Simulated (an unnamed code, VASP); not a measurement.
**HfTeO: VASP beside the unnamed code**

```xyz
3
Lattice="3.6528 0.0000 0.0000 -1.8264 3.1634 0.0000 0.0000 0.0000 30.3140" Properties=species:S:1:pos:R:3 pbc="T T T"
Hf    0.0000    0.0000    9.4150
O     0.0000    2.1089   10.1041
Te    1.8264    1.0545    7.4808
```

Change from the starting cell: hydrostatic strain +3.0%.

Alike in both runs: task single point; functional HSE06; k mesh 6 × 6 × 1; no spin polarisation.

```csv
,VASP,unnamed code
version,VASP 6.6.1,unnamed code
potentials or method,"VASP PAW PBE potentials, release 64 (Hf_pv, O, Te)","plane waves, PAW"
plane-wave cutoff (eV),520,420
occupations,"gaussian, width 0.01 eV",fixed
valence electrons in the cell,22,48
```

|  | VASP | unnamed code | unnamed code less VASP |
| --- | --- | --- | --- |
| gap on the k mesh at the Fermi level (eV) | 1.01 | 1.01 | +0.001 |
| rms of the force components (eV/Å) | 0.097 | 0.042 | -0.0546 |

Atom by atom the forces differ by 0.068 eV/Å (rms over components). VASP's potentials hold 22 valence electrons a cell and the unnamed code's 48, so a difference there can come from the potentials and not from the codes. The unnamed code's warnings: metallic iterate, stress exchange threshold loose, stress scf threshold loose.

Neither program's run includes spin-orbit coupling.

Cost of the runs:

- unnamed code: 7.2 min of wall time on 4 threads of an Intel Xeon at 2.5 GHz (Skylake/Cascade Lake), started by `dft run input.yaml --threads 4 --pin off --max-ram 5529MiB --backend cpu --events-out ev --progress --plain --runs-dir out`.

Each run was timed once on a shared host, so it is rough. A time includes anything else that the run computed. The unnamed code was a development build.
